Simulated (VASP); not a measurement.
SnSe: single point with PBE

Crystal: SnSe.

```
Sn Se
1.0
     0.00000    3.42269    3.42269
     3.42269    0.00000    3.42269
     3.42269    3.42269    0.00000
Sn Se
1 1
Direct
  0.00000 0.00000 0.00000
  0.25000 0.25000 0.25000
```

```yaml
Program: VASP 6.6.1
Task: single point
Functional: PBE
Potentials_or_basis: VASP PAW PBE potentials, release 64 (Sn_d, Se)
Cutoff: 520 eV
k_mesh: 6 × 6 × 6
Occupations: fermi-dirac, width 0.02 eV
Spin: no spin polarisation
```

The pressure is -0.8 GPa and the band gap on the k mesh is 0.29 eV (least direct gap 0.73 eV).

Levels at points of the mesh, in eV from the valence-band top:
```
           k point  band 8  band 9  band 10  band 11  band 12  band 13
(0.00, 0.00, 0.00)   -1.96   -1.96    -1.96     1.66     1.66     1.66
(0.50, 0.00, 0.00)   -2.45   -2.45    -1.94     2.40     2.40     3.36
(0.50, 0.50, 0.00)   -3.09   -3.09    -0.44     0.29     4.32     4.32
```

Wall time 11 s on 1 thread of Intel(R) Xeon(R) 6975P-C (Granite Rapids) (shared host), peak memory 0.2 GiB.

Caveat: the structure was generated, so it needn't be the stable form of SnSe; semilocal functionals underestimate gaps, and a narrow one can read as zero; spin-orbit coupling is left out, which moves the levels of the heavy elements. A k mesh can miss the band edges.
